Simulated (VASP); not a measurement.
# TaTe (Pm-3m) in VASP: a series of runs

The runs below take TaTe through single point, with LDA, PBE+D3(BJ).

Program: VASP 6.6.1. These are calculated values, not measurements. Logs are shortened: lines on timing, memory, paths and dates and some standing lists are left out, and cuts for length are marked.

## Step 1: The cell of the first run

It takes space group Pm-3m (No. 221, cubic). Conventional cell: a = 3.617 Å, b = 3.617 Å, c = 3.617 Å, α = 90.00°, β = 90.00°, γ = 90.00°. Ta (site symmetry m-3m) has 8 Te at 3.13 Å and 6 Ta at 3.62 Å within 4.1 Å. Within 4.1 Å of Te (site symmetry m-3m) lie 8 Ta at 3.13 Å and 6 Te at 3.62 Å.

## Step 2: Single point, LDA

File INCAR:

```
ALGO = Normal ; EDIFF = 1E-6
ENCUT = 500 ; GGA_COMPAT = F
ISIF = 2 ; ISMEAR = -1
LASPH = T ; LCHARG = F
LREAL = F ; LWAVE = F
NBANDS = 16 ; NELM = 120
PREC = Accurate ; SIGMA = 0.05
```

File KPOINTS:

```
k-points
0
Gamma
  7 7 7
```

File POSCAR:

```
TaTe
1.0
    3.6169455900      0.0000000000      0.0000000000
    0.0000000000      3.6169455900      0.0000000000
    0.0000000000      0.0000000000      3.6169455900
Ta Te
1 1
Direct
    0.0000000000      0.0000000000      0.0000000000
    0.5000000000      0.5000000000      0.5000000000
```

Potentials or basis: VASP PAW LDA potentials, release 64 (Ta_pv, Te).

Launch:

```console
$ cat potpaw_LDA.64/Ta_pv/POTCAR potpaw_LDA.64/Te/POTCAR > POTCAR
$ mpirun -np 1 vasp_std > vasp.out
```

OUTCAR:

```text
EDIFF = 1E-6
   ENCUT = 500
   ISIF = 2
   ISMEAR = -1
   LASPH = T
   LREAL = F
   NELM = 120
   PREC = Accurate

 ion  position               nearest neighbor table
   1  0.000  0.000  0.000-   2 3.13   2 3.13   2 3.13   2 3.13   2 3.13   2 3.13   2 3.13   2 3.13

   2  0.500  0.500  0.500-   1 3.13   1 3.13   1 3.13   1 3.13   1 3.13   1 3.13   1 3.13   1 3.13

  LATTYP: Found a simple cubic cell.
 ALAT       =     3.6169455900

  Lattice vectors:

 A1 = (   3.6169455900,   0.0000000000,   0.0000000000)
 A2 = (   0.0000000000,   3.6169455900,   0.0000000000)
 A3 = (   0.0000000000,   0.0000000000,   3.6169455900)

Analysis of symmetry for initial positions (statically):
=====================================================================
 Subroutine PRICEL returns:
 Original cell was already a primitive cell.

 Routine SETGRP: Setting up the symmetry group for a
 simple cubic supercell.

 Subroutine GETGRP returns: Found 48 space group operations
 (whereof 48 operations were pure point group operations)
 out of a pool of 48 trial point group operations.

The static configuration has the point symmetry O_h .

Analysis of symmetry for dynamics (positions and initial velocities):
=====================================================================
 Subroutine PRICEL returns:
 Original cell was already a primitive cell.

 Routine SETGRP: Setting up the symmetry group for a
 simple cubic supercell.

 Subroutine GETGRP returns: Found 48 space group operations
 (whereof 48 operations were pure point group operations)
 out of a pool of 48 trial point group operations.

The dynamic configuration has the point symmetry O_h .

 Subroutine INISYM returns: Found 48 space group operations
 (whereof 48 operations are pure point group operations),
 and found     1 'primitive' translations

----------------------------------------------------------------------------------------

                                     Primitive cell

  volume of cell :      47.3180

  direct lattice vectors                    reciprocal lattice vectors
     3.616945590  0.000000000  0.000000000     0.276476374  0.000000000  0.000000000
     0.000000000  3.616945590  0.000000000     0.000000000  0.276476374  0.000000000
     0.000000000  0.000000000  3.616945590     0.000000000  0.000000000  0.276476374

  length of vectors
     3.616945590  3.616945590  3.616945590     0.276476374  0.276476374  0.276476374

  position of ions in fractional coordinates (direct lattice)
     0.000000000  0.000000000  0.000000000
     0.500000000  0.500000000  0.500000000

  ion indices of the primitive-cell ions
   primitive index   ion index
                 1           1
                 2           2

----------------------------------------------------------------------------------------

 KPOINTS: k-points

Automatic generation of k-mesh.
 Grid dimensions read from file:
 generate k-points for:    7    7    7

 Generating k-lattice:

  Cartesian coordinates                     Fractional coordinates (reciprocal lattice)
     0.039496625  0.000000000  0.000000000     0.142857143  0.000000000  0.000000000
     0.000000000  0.039496625  0.000000000     0.000000000  0.142857143  0.000000000
     0.000000000  0.000000000  0.039496625     0.000000000  0.000000000  0.142857143

  Length of vectors
     0.039496625  0.039496625  0.039496625

  Shift w.r.t. Gamma in fractional coordinates (k-lattice)
     0.000000000  0.000000000  0.000000000

 Subroutine IBZKPT returns following result:
 ===========================================

 Found     20 irreducible k-points:

 Following reciprocal coordinates:
            Coordinates               Weight
  0.000000  0.000000  0.000000      1.000000
  0.142857  0.000000  0.000000      6.000000
  0.285714  0.000000  0.000000      6.000000
  0.428571  0.000000  0.000000      6.000000
  0.142857  0.142857  0.000000     12.000000
  0.285714  0.142857  0.000000     24.000000
[... 12 lines left out ...]
  0.428571  0.428571  0.285714     24.000000
  0.428571  0.428571  0.428571      8.000000
   k-points           NKPTS =     20   k-points in BZ     NKDIM =     20   number of bands    NBANDS=     16
   number of dos      NEDOS =    301   number of ions     NIONS =      2
   total plane-waves  NPLWV =  21952
   dimension x,y,z NGX =    28 NGY =   28 NGZ =   28
   dimension x,y,z NGXF=    56 NGYF=   56 NGZF=   56
   ions per type =               1   1
   NGX,Y,Z   is equivalent  to a cutoff of  12.87, 12.87, 12.87 a.u.
   NGXF,Y,Z  is equivalent  to a cutoff of  25.74, 25.74, 25.74 a.u.
 SYSTEM =  unknown system
   PREC   = accura    normal or accurate (medium, high low for compatibility)
   ISTART =      0    job   : 0-new  1-cont  2-samecut
   ICHARG =      2    charge: 1-file 2-atom 10-const
   ISPIN  =      1    spin polarized calculation?
   LNONCOLLINEAR =      F non collinear calculations
   LSORBIT =      F    spin-orbit coupling
   LASPH  =      T    aspherical Exc in radial PAW
   ENCUT  =  500.0 eV  36.75 Ry    6.06 a.u.   6.59  6.59  6.59*2*pi/ulx,y,z
   NELM   =    120;   NELMIN=  2; NELMDL= -5     # of ELM steps
   EDIFF  = 0.1E-05   stopping-criterion for ELM
   LREAL  =      F    real-space projection
[... 7 lines left out ...]
   TEBEG  =    0.0;   TEEND  =   0.0 temperature during run
   PSTRESS=    0.0 pullay stress
   NELECT =      17.0000    total number of electrons
   NUPDOWN=      -1.0000    fix difference up-down
   EMIN   =  10.00;   EMAX   =-10.00  energy-range for DOS
   EFERMI =   0.00;   METHOD = LEGACY
   ISMEAR =    -1;   SIGMA  =   0.05  broadening in eV -4-tet -1-fermi 0-gaus
   EFERMI_NEDOS =   21; number of points for ismear=-14 and -15
   IALGO  =     38    algorithm
   IMIX   =      4    mixing-type and parameters
     AMIX     =   0.40;   BMIX     =  1.00
     AMIX_MAG =   1.60;   BMIX_MAG =  1.00
  volume/ion in A,a.u.               =      23.66       159.66
  Fermi-wavevector in a.u.,A,eV,Ry     =   1.163811  2.199284 18.428496  1.354456
  Thomas-Fermi vector in A             =   2.300356
   LORBIT       =      0    0 simple, 1 ext, 2 COOP (PROOUT), +10 PAW based schemes
   GGA     = CA    functional components
   LHFCALC =     F    Hartree Fock is set to
   AEXX    =    0.0000 exact exchange contribution
   IVDW    =     0    specifies the selected vdW correction
   LEPSILON=     F    determine dielectric tensor
   LRPA    =     F    only Hartree local field effects (RPA)
 non-spin polarized calculation
  energy-cutoff  :      500.00
  volume of cell :       47.32
 maximum number of plane-waves:      1225
 NGX is ok and might be reduce to    28
   NGX = 13   NGY = 13   NGZ = 13

 number of electron      17.0000002 magnetization

 Free energy of the ion-electron system (eV)
  ---------------------------------------------------
  ext. energy  EPLUGINS =         0.00000000
  ---------------------------------------------------
  free energy    TOTEN  =       -15.67321888 eV

  energy without entropy =      -15.64950368  energy(sigma->0) =      -15.66136128

 E-fermi :   7.6518     XC(G=0): -11.2484

 val. band max:        7.6199524105   @ k =   0.4286   0.4286   0.1429
 cond. band min:       7.6595931853   @ k =   0.4286   0.4286   0.1429
 fundamental gap:      0.0396407748
 Fermi energy:         7.6518134448

 k-point     1 :       0.0000    0.0000    0.0000
  band No.  band energies     occupation
      1     -27.5267      2.00000
      2     -27.5267      2.00000
      3     -27.5267      2.00000
      4      -6.1068      2.00000
      5       5.4448      2.00000
      6       5.4448      2.00000
[... 8 lines left out ...]
     15      15.3926      0.00000
     16      19.5043      0.00000

 k-point     2 :       0.1429    0.0000    0.0000
  band No.  band energies     occupation
      1     -27.5412      2.00000
      2     -27.5254      2.00000
      3     -27.5254      2.00000
      4      -5.9086      2.00000
      5       3.8422      2.00000
      6       5.5499      2.00000
[... 8 lines left out ...]
     15      15.9746      0.00000
     16      18.4580      0.00000

 k-point     3 :       0.2857    0.0000    0.0000
  band No.  band energies     occupation
      1     -27.5735      2.00000
      2     -27.5223      2.00000
      3     -27.5223      2.00000
      4      -5.3815      2.00000
      5       1.7455      2.00000
      6       5.3492      2.00000
[... 8 lines left out ...]
     15      16.0135      0.00000
     16      16.1900      0.00000

 k-point     4 :       0.4286    0.0000    0.0000
  band No.  band energies     occupation
      1     -27.5992      2.00000
      2     -27.5199      2.00000
      3     -27.5199      2.00000
      4      -4.8167      2.00000
      5       0.3415      2.00000
      6       5.0479      2.00000
[... 8 lines left out ...]
     15      13.6852      0.00000
     16      14.4083      0.00000

 k-point     5 :       0.1429    0.1429    0.0000
  band No.  band energies     occupation
      1     -27.5402      2.00000
      2     -27.5392      2.00000
      3     -27.5241      2.00000
      4      -5.7216      2.00000
      5       3.6994      2.00000
      6       4.2082      2.00000
[... 8 lines left out ...]
     15      15.8249      0.00000
     16      16.5414      0.00000

 k-point     6 :       0.2857    0.1429    0.0000
  band No.  band energies     occupation
      1     -27.5718      2.00000
      2     -27.5364      2.00000
      3     -27.5212      2.00000
      4      -5.2287      2.00000
      5       1.9110      2.00000
      6       4.2840      2.00000
[... 8 lines left out ...]
     15      14.3940      0.00000
     16      16.0926      0.00000

 k-point     7 :       0.4286    0.1429    0.0000
  band No.  band energies     occupation
      1     -27.5974      2.00000
      2     -27.5338      2.00000
      3     -27.5188      2.00000
      4      -4.7121      2.00000
      5       0.6077      2.00000
      6       4.4250      2.00000
[... 8 lines left out ...]
     15      13.9137      0.00000
     16      14.9582      0.00000

 k-point     8 :       0.2857    0.2857    0.0000
  band No.  band energies     occupation
      1     -27.5688      2.00000
      2     -27.5673      2.00000
      3     -27.5185      2.00000
      4      -4.8376      2.00000
      5       2.0417      2.00000
      6       3.1017      2.00000
[... 8 lines left out ...]
     15      16.1447      0.00000
     16      16.1803      0.00000

 k-point     9 :       0.4286    0.2857    0.0000
  band No.  band energies     occupation
      1     -27.5932      2.00000
      2     -27.5650      2.00000
      3     -27.5164      2.00000
      4      -4.4526      2.00000
      5       1.3390      2.00000
      6       3.2656      2.00000
[... 8 lines left out ...]
     15      16.4325      0.00000
     16      16.4380      0.00000
[... 96 lines left out ...]
 k-point    15 :       0.4286    0.2857    0.1429
  band No.  band energies     occupation
      1     -27.5915      2.00000
      2     -27.5636      2.00000
      3     -27.5299      2.00000
      4      -4.3176      2.00000
      5       1.5185      2.00000
      6       3.1858      2.00000
[... 8 lines left out ...]
     15      14.5730      0.00000
     16      16.3476      0.00000

 k-point    16 :       0.4286    0.4286    0.1429
  band No.  band energies     occupation
      1     -27.5884      2.00000
      2     -27.5880      2.00000
      3     -27.5277      2.00000
      4      -4.0521      2.00000
      5       2.1922      2.00000
      6       2.4266      2.00000
[... 8 lines left out ...]
     15      14.7337      0.00000
     16      16.9801      0.00000

 k-point    17 :       0.2857    0.2857    0.2857
  band No.  band energies     occupation
      1     -27.5647      2.00000
      2     -27.5621      2.00000
      3     -27.5621      2.00000
      4      -4.3310      2.00000
      5       2.9549      2.00000
      6       2.9549      2.00000
[... 8 lines left out ...]
     15      14.4253      0.00000
     16      17.4604      0.00000

 k-point    18 :       0.4286    0.2857    0.2857
  band No.  band energies     occupation
      1     -27.5875      2.00000
      2     -27.5611      2.00000
      3     -27.5593      2.00000
      4      -3.9713      2.00000
      5       1.9193      2.00000
      6       2.8612      2.00000
[... 8 lines left out ...]
     15      13.7400      0.00000
     16      17.0379      0.00000

 k-point    19 :       0.4286    0.4286    0.2857
  band No.  band energies     occupation
      1     -27.5845      2.00000
      2     -27.5842      2.00000
      3     -27.5575      2.00000
      4      -3.6310      2.00000
      5       2.1906      2.00000
      6       2.2262      2.00000
[... 8 lines left out ...]
     15      13.3521      0.00000
     16      15.1871      0.00000

 k-point    20 :       0.4286    0.4286    0.4286
  band No.  band energies     occupation
      1     -27.5815      2.00000
      2     -27.5810      2.00000
      3     -27.5810      2.00000
      4      -3.1937      2.00000
      5       2.0735      2.00000
      6       2.0735      2.00000
[... 8 lines left out ...]
     15      12.0468      0.00000
     16      13.0434      0.00000

------------------------ aborting loop because EDIFF is reached ----------------------------------------

  FORCE on cell =-STRESS in cart. coord.  units (eV):
  Direction    XX          YY          ZZ          XY          YZ          ZX
  --------------------------------------------------------------------------------------
  -------------------------------------------------------------------------------------
  Total       -6.5560695     -6.5560695     -6.5560695      0.0000000      0.0000000      0.0000000
  in kB     -221.9873395   -221.9873395   -221.9873395      0.0000000      0.0000000      0.0000000
  external PRESSURE =    -221.9873395 kB  Pullay stress =       0.0000000 kB

 VOLUME and BASIS-vectors are now :
 -----------------------------------------------------------------------------
  energy-cutoff  :      500.00
  volume of cell :       47.32
      direct lattice vectors                 reciprocal lattice vectors
     3.616945590  0.000000000  0.000000000     0.276476374  0.000000000  0.000000000
     0.000000000  3.616945590  0.000000000     0.000000000  0.276476374  0.000000000
     0.000000000  0.000000000  3.616945590     0.000000000  0.000000000  0.276476374

 POSITION                                       TOTAL-FORCE (eV/Angst)
 -----------------------------------------------------------------------------------
      0.00000      0.00000      0.00000         0.000000      0.000000      0.000000
      1.80847      1.80847      1.80847         0.000000      0.000000      0.000000
 -----------------------------------------------------------------------------------
    total drift:                               -0.000000      0.000000     -0.000000

  FREE ENERGIE OF THE ION-ELECTRON SYSTEM (eV)
  ---------------------------------------------------
  free  energy   TOTEN  =       -15.6732188794 eV

  energy  without entropy=      -15.6495036846  energy(sigma->0) =      -15.66136128
```

Run time: 12 s. Hardware: 1 thread of Intel Xeon 8481C, shared host; peak memory 0.15 GiB.

Results:

```yaml
Free_energy: -15.6732 eV
Pressure: -22.2 GPa
Band_gap_on_the_k_mesh: zero (an odd number of electrons rules out a gap without spin polarisation)
```

Caveat: the cell stands under tension; spin-orbit coupling is left out, which moves the levels of the heavy elements; an odd number of electrons without spin polarisation forces a metal; a magnetic or distorted state may lie lower.

## Step 3: Single point, PBE+D3(BJ)

This run uses another cell than the first one, of 19.23 Å³/atom.

File INCAR:

```
SYSTEM = TaTe
ALGO = Normal
EDIFF = 1E-6
ENCUT = 500
GGA = PE
GGA_COMPAT = .False.
ISIF = 2
ISMEAR = -1
IVDW = 12
LASPH = .True.
LCHARG = .True.
LELF = .True.
LREAL = .False.
LVHAR = .True.
LWAVE = .False.
NBANDS = 16
NELM = 120
PREC = Accurate
SIGMA = 0.05
```

File KPOINTS:

```
k-points
0
Gamma
  7 7 7
  0 0 0
```

File POSCAR:

```
TaTe
1.0
    3.3756005932      0.0000000000      0.0000000000
    0.0000000000      3.3756005932      0.0000000000
    0.0000000000      0.0000000000      3.3756005932
Ta Te
1 1
Direct
    0.0000000000      0.0000000000      0.0000000000
    0.5000000000      0.5000000000      0.5000000000
```

Potentials or basis: VASP PAW PBE potentials, release 64 (Ta_pv, Te).

Launch:

```console
$ cat potpaw_PBE.64/Ta_pv/POTCAR potpaw_PBE.64/Te/POTCAR > POTCAR
$ mpirun -np 1 vasp_std > vasp.out
```

Run time: 12 s. Hardware: 1 thread of Intel Xeon 8481C, shared host; peak memory 0.17 GiB.

Results (log left out):

```yaml
Free_energy: -15.9126 eV
Pressure: 0.0 GPa
Band_gap_on_the_k_mesh: zero (an odd number of electrons rules out a gap without spin polarisation)
Dispersion_energy_per_atom: -0.687 eV
```

Levels at points of the mesh, in eV from the Fermi level:
```
           k point  band 6  band 7  band 8  band 9  band 10  band 11
(0.00, 0.00, 0.00)   -3.07   -1.52   -1.52   -1.52     1.39     1.39
```

Caveat: spin-orbit coupling is left out, which moves the levels of the heavy elements; an odd number of electrons without spin polarisation forces a metal; a magnetic or distorted state may lie lower.

The gap in the log of VASP goes by the Fermi energy; the results here count the filled bands.